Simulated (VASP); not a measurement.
# Te2Mo in VASP: single point with LDA

Aim: the single point of Te2Mo with LDA.

Program: VASP 6.6.1. These are calculated values, not measurements. Logs are shortened: lines on timing, memory, paths and dates and some standing lists are left out, and cuts for length are marked.

## Step 1: The cell of the first run

The cell holds a slab with vacuum, 3 atoms: a = 3.516 Å, b = 3.516 Å, c = 24.500 Å, α = 90.00°, β = 90.00°, γ = 120.00°.

## Step 2: Single point, LDA

The input, INCAR:

```
PREC = Accurate ; ENCUT = 400
EDIFF = 1E-6 ; ISMEAR = 0
SIGMA = 0.04 ; LREAL = False
LASPH = True ; NELM = 120
ALGO = Normal ; ISIF = 2
LWAVE = False ; LCHARG = False
LDIPOL = True ; IDIPOL = 3
DIPOL = 0.5 0.5 0.378 ; GGA = CA
NBANDS = 20 ; GGA_COMPAT = False
NELMDL = -8
```

The input, KPOINTS:

```
Automatic mesh
0
Gamma
  12 12 1
```

The input, POSCAR:

```
Te2Mo
1.0
    3.5159160214      0.0000000000      0.0000000000
   -1.7579580107      3.0448725921      0.0000000000
    0.0000000000      0.0000000000     24.5000000000
Te Mo
2 1
Direct
    0.6666666667      0.3333333333      0.3050444241
    0.6666666667      0.3333333333      0.4501705505
    0.3333333333      0.6666666667      0.3775259489
```

Potentials or basis: VASP PAW LDA potentials, release 64 (Te, Mo_sv).

The run is started by

```sh
$ cat potpaw_LDA.64/Te/POTCAR potpaw_LDA.64/Mo_sv/POTCAR > POTCAR
$ mpirun -np 1 vasp_std > vasp.out
```

OUTCAR:

```text
PREC = Accurate
   ENCUT = 400
   EDIFF = 1E-6
   ISMEAR = 0
   LREAL = False
   LASPH = True
   NELM = 120
   ISIF = 2
   GGA = CA
   NELMDL = -8

 ion  position               nearest neighbor table
   1  0.667  0.333  0.305-   3 2.70   3 2.70   3 2.70   2 3.56
   2  0.667  0.333  0.450-   3 2.70   3 2.70   3 2.70   1 3.56
   3  0.333  0.667  0.378-   1 2.70   1 2.70   1 2.70   2 2.70   2 2.70   2 2.70

  LATTYP: Found a hexagonal cell.
 ALAT       =     3.5159160214
 C/A-ratio  =     6.9683120561

  Lattice vectors:

 A1 = (   3.5159160214,   0.0000000000,   0.0000000000)
 A2 = (  -1.7579580107,   3.0448725921,   0.0000000000)
 A3 = (   0.0000000000,   0.0000000000,  24.5000000000)

Analysis of symmetry for initial positions (statically):
=====================================================================
 Subroutine PRICEL returns:
 Original cell was already a primitive cell.

 Routine SETGRP: Setting up the symmetry group for a
 hexagonal supercell.

 Subroutine GETGRP returns: Found  6 space group operations
 (whereof  6 operations were pure point group operations)
 out of a pool of 24 trial point group operations.

The static configuration has the point symmetry C_3v.

Analysis of symmetry for dynamics (positions and initial velocities):
=====================================================================
 Subroutine PRICEL returns:
 Original cell was already a primitive cell.

 Routine SETGRP: Setting up the symmetry group for a
 hexagonal supercell.

 Subroutine GETGRP returns: Found  6 space group operations
 (whereof  6 operations were pure point group operations)
 out of a pool of 24 trial point group operations.

The dynamic configuration has the point symmetry C_3v.

 Subroutine INISYM returns: Found  6 space group operations
 (whereof  6 operations are pure point group operations),
 and found     1 'primitive' translations

----------------------------------------------------------------------------------------

                                     Primitive cell

  volume of cell :     262.2852

  direct lattice vectors                    reciprocal lattice vectors
     3.515916021  0.000000000  0.000000000     0.284420900  0.164210483  0.000000000
    -1.757958011  3.044872592  0.000000000     0.000000000  0.328420967  0.000000000
     0.000000000  0.000000000 24.500000000     0.000000000  0.000000000  0.040816327

  length of vectors
     3.515916021  3.515916021 24.500000000     0.328420967  0.328420967  0.040816327

  position of ions in fractional coordinates (direct lattice)
     0.666666667  0.333333333  0.305044424
     0.666666667  0.333333333  0.450170550
     0.333333333  0.666666667  0.377525949

  ion indices of the primitive-cell ions
   primitive index   ion index
                 1           1
                 2           2
                 3           3

----------------------------------------------------------------------------------------

 KPOINTS: Automatic mesh

Automatic generation of k-mesh.
 Grid dimensions read from file:
 generate k-points for:   12   12    1

 Generating k-lattice:

  Cartesian coordinates                     Fractional coordinates (reciprocal lattice)
     0.023701742  0.013684207  0.000000000     0.083333333  0.000000000  0.000000000
     0.000000000  0.027368414  0.000000000     0.000000000  0.083333333  0.000000000
     0.000000000  0.000000000  0.040816327     0.000000000  0.000000000  1.000000000

  Length of vectors
     0.027368414  0.027368414  0.040816327

  Shift w.r.t. Gamma in fractional coordinates (k-lattice)
     0.000000000  0.000000000  0.000000000

 Subroutine IBZKPT returns following result:
 ===========================================

 Found     19 irreducible k-points:

 Following reciprocal coordinates:
            Coordinates               Weight
  0.000000  0.000000  0.000000      1.000000
  0.083333 -0.000000  0.000000      6.000000
  0.166667  0.000000  0.000000      6.000000
  0.250000 -0.000000  0.000000      6.000000
  0.333333  0.000000  0.000000      6.000000
  0.416667  0.000000  0.000000      6.000000
[... 11 lines left out ...]
  0.333333  0.250000  0.000000     12.000000
  0.333333  0.333333  0.000000      2.000000
   k-points           NKPTS =     19   k-points in BZ     NKDIM =     19   number of bands    NBANDS=     20
   number of dos      NEDOS =    301   number of ions     NIONS =      3
   total plane-waves  NPLWV =  92160
   dimension x,y,z NGX =    24 NGY =   24 NGZ =  160
   dimension x,y,z NGXF=    48 NGYF=   48 NGZF=  320
   ions per type =               2   1
   NGX,Y,Z   is equivalent  to a cutoff of  11.35, 11.35, 10.86 a.u.
   NGXF,Y,Z  is equivalent  to a cutoff of  22.70, 22.70, 21.71 a.u.
 SYSTEM =  unknown system
   PREC   = accura    normal or accurate (medium, high low for compatibility)
   ISTART =      0    job   : 0-new  1-cont  2-samecut
   ICHARG =      2    charge: 1-file 2-atom 10-const
   ISPIN  =      1    spin polarized calculation?
   LNONCOLLINEAR =      F non collinear calculations
   LSORBIT =      F    spin-orbit coupling
   LASPH  =      T    aspherical Exc in radial PAW
   ENCUT  =  400.0 eV  29.40 Ry    5.42 a.u.   5.73  5.73 39.95*2*pi/ulx,y,z
   NELM   =    120;   NELMIN=  2; NELMDL= -8     # of ELM steps
   EDIFF  = 0.1E-05   stopping-criterion for ELM
   LREAL  =      F    real-space projection
   EDIFFG = 0.1E-04   stopping-criterion for IOM
   NSW    =      0    number of steps for IOM
   IBRION =     -1    ionic relax: 0-MD 1-quasi-New 2-CG
   NFREE  =      0    steps in history (QN), initial steepest desc. (CG)
   ISIF   =      2    stress and relaxation
   ISYM   =      2    0-nonsym 1-usesym 2-fastsym
   POTIM  = 0.5000    time-step for ionic-motion
   TEBEG  =    0.0;   TEEND  =   0.0 temperature during run
   PSTRESS=    0.0 pullay stress
   NELECT =      26.0000    total number of electrons
   NUPDOWN=      -1.0000    fix difference up-down
   EMIN   =  10.00;   EMAX   =-10.00  energy-range for DOS
   EFERMI =   0.00;   METHOD = LEGACY
   ISMEAR =     0;   SIGMA  =   0.04  broadening in eV -4-tet -1-fermi 0-gaus
   EFERMI_NEDOS =   21; number of points for ismear=-14 and -15
   IALGO  =     38    algorithm
   IMIX   =      4    mixing-type and parameters
     AMIX     =   0.40;   BMIX     =  1.00
     AMIX_MAG =   1.60;   BMIX_MAG =  1.00
  volume/ion in A,a.u.               =      87.43       590.00
  Fermi-wavevector in a.u.,A,eV,Ry     =   0.757661  1.431771  7.810419  0.574050
  Thomas-Fermi vector in A             =   1.856057
   LORBIT       =      0    0 simple, 1 ext, 2 COOP (PROOUT), +10 PAW based schemes
   GGA     = CA    functional components
   LHFCALC =     F    Hartree Fock is set to
   AEXX    =    0.0000 exact exchange contribution
   IVDW    =     0    specifies the selected vdW correction
   LEPSILON=     F    determine dielectric tensor
   LRPA    =     F    only Hartree local field effects (RPA)
 non-spin polarized calculation
 Gauss-broadening in eV      SIGMA  =   0.04
  energy-cutoff  :      400.00
  volume of cell :      262.29
 maximum number of plane-waves:      4808
 NGX is ok and might be reduce to    24
   NGX = 11   NGY = 11   NGZ = 79

 dipolmoment           0.000000      0.000000      0.000068 electrons x Angstroem

 number of electron      26.0000006 magnetization

 dipolmoment           0.000000      0.000000     -0.000349 electrons x Angstroem

 Free energy of the ion-electron system (eV)
  ---------------------------------------------------
  ext. energy  EPLUGINS =         0.00000000
  ---------------------------------------------------
  free energy    TOTEN  =       -20.45672249 eV

  energy without entropy =      -20.45672249  energy(sigma->0) =      -20.45672249

 E-fermi :  -1.1233     XC(G=0):  -3.5016

 val. band max:       -1.4963822641   @ k =   0.3333   0.3333   0.0000
 cond. band min:      -0.3806774973   @ k =   0.3333   0.3333   0.0000
 fundamental gap:      1.1157047668
 Fermi energy:        -1.1232764204

 k-point     1 :       0.0000    0.0000    0.0000
  band No.  band energies     occupation
      1     -61.7396      2.00000
      2     -36.1080      2.00000
      3     -35.9730      2.00000
      4     -35.9730      2.00000
      5     -14.2073      2.00000
      6     -13.1789      2.00000
[... 12 lines left out ...]
     19       3.2796      0.00000
     20       3.8655      0.00000

 k-point     2 :       0.0833   -0.0000    0.0000
  band No.  band energies     occupation
      1     -61.7389      2.00000
      2     -36.1059      2.00000
      3     -35.9823      2.00000
      4     -35.9751      2.00000
      5     -14.1091      2.00000
      6     -13.1128      2.00000
[... 12 lines left out ...]
     19       3.3977      0.00000
     20       3.9909      0.00000

 k-point     3 :       0.1667    0.0000    0.0000
  band No.  band energies     occupation
      1     -61.7370      2.00000
      2     -36.1001      2.00000
      3     -36.0075      2.00000
      4     -35.9810      2.00000
      5     -13.8239      2.00000
      6     -12.9210      2.00000
[... 12 lines left out ...]
     19       3.7368      0.00000
     20       4.3234      0.00000

 k-point     4 :       0.2500   -0.0000    0.0000
  band No.  band energies     occupation
      1     -61.7344      2.00000
      2     -36.0922      2.00000
      3     -36.0416      2.00000
      4     -35.9889      2.00000
      5     -13.3836      2.00000
      6     -12.6269      2.00000
[... 314 lines left out ...]
 k-point    18 :       0.3333    0.2500    0.0000
  band No.  band energies     occupation
      1     -61.7282      2.00000
      2     -36.0863      2.00000
      3     -36.0737      2.00000
      4     -36.0432      2.00000
      5     -11.9579      2.00000
      6     -11.6925      2.00000
[... 12 lines left out ...]
     19       4.5410      0.00000
     20       5.6794      0.00000

 k-point    19 :       0.3333    0.3333    0.0000
  band No.  band energies     occupation
      1     -61.7278      2.00000
      2     -36.0772      2.00000
      3     -36.0727      2.00000
      4     -36.0580      2.00000
      5     -11.8592      2.00000
      6     -11.6248      2.00000
[... 12 lines left out ...]
     19       3.7237      0.00000
     20       5.8780      0.00000

------------------------ aborting loop because EDIFF is reached ----------------------------------------

 vacuum level on the upper side and lower side of the slab       (xc-potential included)        -0.010        -0.005

  FORCE on cell =-STRESS in cart. coord.  units (eV):
  Direction    XX          YY          ZZ          XY          YZ          ZX
  --------------------------------------------------------------------------------------
  -------------------------------------------------------------------------------------
  Total       -1.0419733     -1.0419733      0.0225142      0.0000000      0.0000000      0.0000000
  in kB       -6.3649273     -6.3649273      0.1375287      0.0000000      0.0000000      0.0000000
  external PRESSURE =      -4.1974420 kB  Pullay stress =       0.0000000 kB

 VOLUME and BASIS-vectors are now :
 -----------------------------------------------------------------------------
  energy-cutoff  :      400.00
  volume of cell :      262.29
      direct lattice vectors                 reciprocal lattice vectors
     3.515916021  0.000000000  0.000000000     0.284420900  0.164210483  0.000000000
    -1.757958011  3.044872592  0.000000000     0.000000000  0.328420967  0.000000000
     0.000000000  0.000000000 24.500000000     0.000000000  0.000000000  0.040816327

 POSITION                                       TOTAL-FORCE (eV/Angst)
 -----------------------------------------------------------------------------------
      1.75796      1.01496      7.47359        -0.000000     -0.000000     -0.054369
      1.75796      1.01496     11.02918        -0.000000      0.000000      0.008247
     -0.00000      2.02992      9.24939         0.000000      0.000000      0.046121
 -----------------------------------------------------------------------------------
    total drift:                                0.000000     -0.000000      0.000700

  FREE ENERGIE OF THE ION-ELECTRON SYSTEM (eV)
  ---------------------------------------------------
  free  energy   TOTEN  =       -20.4567224900 eV

  energy  without entropy=      -20.4567224900  energy(sigma->0) =      -20.45672249

 vacuum level on the upper side and lower side of the slab         3.710         3.716
```

Run time: 2.1 min. Hardware: 1 thread of Intel Xeon (Emerald Rapids), shared host; peak memory 0.25 GiB.

Results:

```yaml
Free_energy: -20.4567 eV
Largest_force: 0.054 eV/Å
Band_gap_on_the_k_mesh: 1.12 eV
```

Forces in eV/Å, atoms in the order of the input:
```
Te   0.000  0.000 -0.054
Te   0.000  0.000  0.008
Mo   0.000  0.000  0.046
```

Caveat: spin-orbit coupling is left out, which moves the levels of the heavy elements.
